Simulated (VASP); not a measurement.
# MgZn3O4 (P-43m) in VASP: settings compared, part 2 of 2

VASP 6.6.1. The steps go on from the part before.

### Step 3. Single point, r2SCAN

POSCAR reads:

```
MgZn3O4
1.0
    4.6130043161      0.0000000000      0.0000000000
    0.0000000000      4.6130043161      0.0000000000
    0.0000000000      0.0000000000      4.6130043161
Mg Zn O
1 3 4
Direct
    0.5000000000      0.5000000000      0.5000000000
    0.5000000000      0.0000000000      0.0000000000
    0.0000000000      0.0000000000      0.5000000000
    0.0000000000      0.5000000000      0.0000000000
    0.2516813164      0.7483186836      0.2516813164
    0.2516813164      0.2516813164      0.7483186836
    0.7483186836      0.7483186836      0.7483186836
    0.7483186836      0.2516813164      0.2516813164
```

INCAR.step1 reads:

```
PREC     = Accurate       # precision mode
ENCUT    = 520            # plane-wave cutoff, eV
ISMEAR   = 0              # smearing method
SIGMA    = 0.02           # smearing width, eV
LREAL    = False          # projectors in reciprocal space
LASPH    = True           # aspherical terms in the spheres
NELM     = 60             # most SCF steps
NBANDS   = 41             # bands
GGA      = PE             # functional
ALGO     = Normal         # electronic algorithm
EDIFF    = 1E-4           # SCF threshold, eV
LWAVE    = True           # write WAVECAR
LCHARG   = False          # write CHGCAR
```

INCAR.step2 reads:

```
PREC     = Accurate       # precision mode
ENCUT    = 520            # plane-wave cutoff, eV
EDIFF    = 1E-6           # SCF threshold, eV
ISMEAR   = 0              # smearing method
SIGMA    = 0.02           # smearing width, eV
LREAL    = False          # projectors in reciprocal space
LASPH    = True           # aspherical terms in the spheres
NELM     = 60             # most SCF steps
ALGO     = Normal         # electronic algorithm
ISIF     = 2              # what is computed and relaxed
LWAVE    = False          # write WAVECAR
LCHARG   = True           # write CHGCAR
METAGGA  = R2SCAN         # meta-GGA
LMIXTAU  = True         
LELF     = True           # ELF
LVHAR    = True         
NBANDS   = 41             # bands
ISTART   = 1
```

KPOINTS reads:

```
regular mesh
0
Gamma
  6 6 6
```

Potentials or basis: VASP PAW PBE potentials, release 64 (Mg, Zn, O).

Run with:

```bash
> cat potpaw_PBE.64/Mg/POTCAR potpaw_PBE.64/Zn/POTCAR potpaw_PBE.64/O/POTCAR > POTCAR
> cp INCAR.step1 INCAR
> mpirun -np 1 vasp_std > vasp.out
> cp INCAR.step2 INCAR
> mpirun -np 1 vasp_std > vasp.out
```

Run time: 1.8 min. Hardware: 1 thread of Intel Xeon 6975P-C (Granite Rapids), shared host; peak memory 0.25 GiB.

Results (log left out):

| Property | Result |
| --- | --- |
| Free energy | -70.2931 eV |
| Pressure | -4.8 GPa |
| Largest force | 0.013 eV/Å |
| Band gap on the k mesh | 1.74 eV, direct |

Forces in eV/Å, atoms in the order of the input:
```
Mg   0.000  0.000  0.000
Zn   0.000  0.000  0.000
Zn   0.000  0.000  0.000
Zn   0.000  0.000  0.000
O   -0.007  0.007 -0.007
O   -0.007 -0.007  0.007
O    0.007  0.007  0.007
O    0.007 -0.007 -0.007
```

Levels at points of the mesh, in eV from the valence-band top:
```
           k point  band 28  band 29  band 30  band 31  band 32  band 33  band 34  band 35
(0.00, 0.00, 0.00)    -1.85     0.00     0.00     0.00     1.74     5.96     5.96     5.96
(0.50, 0.00, 0.00)    -1.18    -1.18    -0.62    -0.62     4.66     4.86     7.79     7.79
(0.50, 0.50, 0.00)    -0.76    -0.76    -0.72    -0.40     6.43     6.61     6.61     7.55
(0.50, 0.50, 0.50)    -0.59    -0.46    -0.46    -0.46     6.28     6.28     6.28     7.87
```

Caveat: the PAW data sets were made with another functional, which shifts forces and pressure a little. r2SCAN opens gaps a little over a GGA but as a rule still falls short of measured ones.

### Step 4. Relaxation of cell and atoms, PBE

This run uses another cell than the first one, of 12.15 Å³/atom, 0.990 times its volume.

INCAR reads:

```
SYSTEM = MgZn3O4
PREC = Accurate
ENCUT = 600
EDIFF = 1E-6
ISMEAR = 0
SIGMA = 0.02
LREAL = .FALSE.
LASPH = .TRUE.
NELM = 80
ALGO = Normal
ISIF = 3
LWAVE = .FALSE.
LCHARG = .FALSE.
GGA = PE
IBRION = 2
NSW = 100
EDIFFG = -0.01
```

KPOINTS reads:

```
Automatic mesh
0
G
  6 6 6
  0 0 0
```

POSCAR reads:

```
MgZn3O4
1.0
    4.5982569100      0.0000000000      0.0000000000
    0.0000000000      4.5982569100      0.0000000000
    0.0000000000      0.0000000000      4.5982569100
Mg Zn O
1 3 4
Direct
    0.5000000000      0.5000000000      0.5000000000
    0.5000000000      0.0000000000      0.0000000000
    0.0000000000      0.0000000000      0.5000000000
    0.0000000000      0.5000000000      0.0000000000
    0.2500000000      0.7500000000      0.2500000000
    0.2500000000      0.2500000000      0.7500000000
    0.7500000000      0.7500000000      0.7500000000
    0.7500000000      0.2500000000      0.2500000000
```

Run with:

```bash
> cat potpaw_PBE.64/Mg/POTCAR potpaw_PBE.64/Zn/POTCAR potpaw_PBE.64/O/POTCAR > POTCAR
> mpirun -np 1 vasp_std > vasp.out
```

Wall time 2.3 min (1 thread of Intel Xeon 6975P-C (Granite Rapids), shared host); peak memory 0.3 GiB.

Results (log left out):

```
Free energy                            : -38.5336 eV
Relaxed volume                         : 12.32 Å³/atom
Relaxed cell                           : a = 4.619 Å, b = 4.619 Å, c = 4.619 Å, α = 90.00°, β = 90.00°, γ = 90.00°
Space group after relaxing (to 0.05 Å) : P-43m (No. 215)
Energy gained by relaxing              : 2.1 meV/atom
Ionic steps                            : 5
Pressure after relaxing                : 0.0 GPa
Band gap on the k mesh                 : 1.27 eV, direct
```

The path:
```csv
step,energy change (eV),largest force (eV/Å),pressure (GPa),volume (Å³)
1,0.0000,0.2795,1.76,97.23
2,-0.0146,0.0565,-0.81,99.12
3,-0.0151,0.0909,-0.36,98.82
4,-0.0151,0.0862,-0.40,98.85
5,-0.0165,0.0099,0.00,98.56
```

Final structure:
```xyz
8
Lattice="4.6192 0.0000 0.0000 0.0000 4.6192 0.0000 0.0000 0.0000 4.6192" Properties=species:S:1:pos:R:3 pbc="T T T"
Mg    2.3096    2.3096    2.3096
Zn    2.3096    0.0000    4.6192
Zn    0.0000    0.0000    2.3096
Zn    0.0000    2.3096    4.6192
O     1.1645    3.4548    1.1645
O     1.1645    1.1645    3.4548
O     3.4548    3.4548    3.4548
O     3.4548    1.1645    1.1645
```

Levels at points of the mesh, in eV from the valence-band top:
```
           k point  band 27  band 28  band 29  band 30  band 31  band 32  band 33  band 34  band 35  band 36
(0.00, 0.00, 0.00)    -1.81    -1.81     0.00     0.00     0.00     1.27     5.47     5.47     5.47     8.74
(0.50, 0.00, 0.00)    -1.37    -1.14    -1.14    -0.61    -0.61     4.17     4.34     7.27     7.27     8.86
(0.50, 0.50, 0.00)    -1.61    -0.72    -0.72    -0.71    -0.39     5.84     6.00     6.00     6.97     9.41
(0.50, 0.50, 0.50)    -0.57    -0.57    -0.45    -0.45    -0.45     5.62     5.62     5.62     7.23     8.09
```

### Step 5. Relaxation of cell and atoms, PBE

INCAR reads:

```
PREC = Accurate
ENCUT = 600
EDIFF = 1E-6
ISMEAR = 0
SIGMA = 0.01
LREAL = False
LASPH = True
NELM = 60
ALGO = Normal
ISIF = 3
LWAVE = False
LCHARG = False
GGA = PE
IBRION = 2
NSW = 80
EDIFFG = -0.001
```

KPOINTS reads:

```
regular mesh
0
Gamma
  6 6 6
```

POSCAR reads:

```
MgZn3O4
1.0
    4.6130043161      0.0000000000      0.0000000000
    0.0000000000      4.6130043161      0.0000000000
    0.0000000000      0.0000000000      4.6130043161
Mg Zn O
1 3 4
Direct
    0.5000000000      0.5000000000      0.5000000000
    0.5000000000      0.0000000000      0.0000000000
    0.0000000000      0.0000000000      0.5000000000
    0.0000000000      0.5000000000      0.0000000000
    0.2516813164      0.7483186836      0.2516813164
    0.2516813164      0.2516813164      0.7483186836
    0.7483186836      0.7483186836      0.7483186836
    0.7483186836      0.2516813164      0.2516813164
```

Run with:

```bash
> cat potpaw_PBE.64/Mg/POTCAR potpaw_PBE.64/Zn/POTCAR potpaw_PBE.64/O/POTCAR > POTCAR
> mpirun -np 1 vasp_std > vasp.out
```

It took 3.1 min on 1 thread of Intel Xeon 6975P-C (Granite Rapids), shared host; peak memory 0.3 GiB.

Results (log left out):

```yaml
Free_energy: -38.5354 eV
Relaxed_volume: 12.31 Å³/atom
Relaxed_cell: a = 4.618 Å, b = 4.618 Å, c = 4.618 Å, α = 90.00°, β = 90.00°, γ = 90.00°
Space_group_after_relaxing_to_0.05_Å: P-43m (No. 215)
Energy_gained_by_relaxing: 0.1 meV/atom
Ionic_steps: 13
Pressure_after_relaxing: 0.0 GPa
Band_gap_on_the_k_mesh: 1.28 eV, direct
```

Step by step:
```
step  energy change (eV)  largest force (eV/Å)  pressure (GPa)  volume (Å³)
   1              0.0000                0.0648            0.46        98.16
   2             -0.0008                0.0134           -0.26        98.67
   3             -0.0008                0.0248           -0.08        98.55
   4             -0.0008                0.0241           -0.13        98.56
   5             -0.0009                0.0004           -0.06        98.49
   6             -0.0009                0.0019            0.05        98.48
   7             -0.0009                0.0017           -0.04        98.49
   8             -0.0009                0.0019            0.01        98.49
   9             -0.0009                0.0001           -0.05        98.50
  10             -0.0009                0.0014            0.02        98.49
  11             -0.0009                0.0004           -0.02        98.49
  12             -0.0009                0.0016            0.00        98.49
  13             -0.0009                0.0009           -0.01        98.49
```

Final structure:
```yaml
crystal:
  lattice:
    - [4.61814, 0.00000, 0.00000]
    - [0.00000, 4.61814, 0.00000]
    - [0.00000, 0.00000, 4.61814]
  atoms:
    - { symbol: Mg, position: [0.50000, 0.50000, 0.50000] }
    - { symbol: Zn, position: [0.50000, 0.00000, 0.00000] }
    - { symbol: Zn, position: [0.00000, 0.00000, 0.50000] }
    - { symbol: Zn, position: [0.00000, 0.50000, 0.00000] }
    - { symbol: O, position: [0.25220, 0.74780, 0.25220] }
    - { symbol: O, position: [0.25220, 0.25220, 0.74780] }
    - { symbol: O, position: [0.74780, 0.74780, 0.74780] }
    - { symbol: O, position: [0.74780, 0.25220, 0.25220] }
```

Levels at points of the mesh, in eV from the valence-band top:
| k point | band 27 | band 28 | band 29 | band 30 | band 31 | band 32 | band 33 | band 34 | band 35 | band 36 |
| --- | --- | --- | --- | --- | --- | --- | --- | --- | --- | --- |
| (0.00, 0.00, 0.00) | -1.81 | -1.81 | 0.00 | 0.00 | 0.00 | 1.28 | 5.48 | 5.48 | 5.48 | 8.74 |
| (0.50, 0.00, 0.00) | -1.37 | -1.14 | -1.14 | -0.61 | -0.61 | 4.17 | 4.35 | 7.27 | 7.27 | 8.86 |
| (0.50, 0.50, 0.00) | -1.61 | -0.72 | -0.72 | -0.71 | -0.39 | 5.84 | 6.00 | 6.00 | 6.97 | 9.41 |
| (0.50, 0.50, 0.50) | -0.57 | -0.57 | -0.45 | -0.45 | -0.45 | 5.62 | 5.62 | 5.62 | 7.23 | 8.10 |

### Step 6. Summary

```tsv
task	level	cell	cutoff (eV)	smearing	gap on the mesh (eV)	pressure (GPa)	relaxed volume (Å³/atom)	largest force (eV/Å)
single point	PBE	a = 4.614 Å, 8 atoms	520	gaussian 0.01 eV	1.28	0.6	-	0.07
single point	r2SCAN	a = 4.613 Å, 8 atoms	520	gaussian 0.02 eV	1.74	-4.8	-	0.01
relaxation of cell and atoms	PBE	relaxed from a = 4.598 Å, 8 atoms	600	gaussian 0.02 eV	1.27	0.0	12.32	-
relaxation of cell and atoms	PBE	relaxed from a = 4.613 Å, 8 atoms	600	gaussian 0.01 eV	1.28	0.0	12.31	-
```

Alike in all rows: potentials or basis VASP PAW PBE potentials, release 64 (Mg, Zn, O); no spin polarisation; k mesh 6 × 6 × 6.

Caveats: the PAW data sets were made with another functional, which shifts forces and pressure a little (some runs).

Absolute energies hang on the potentials; compare differences alone.
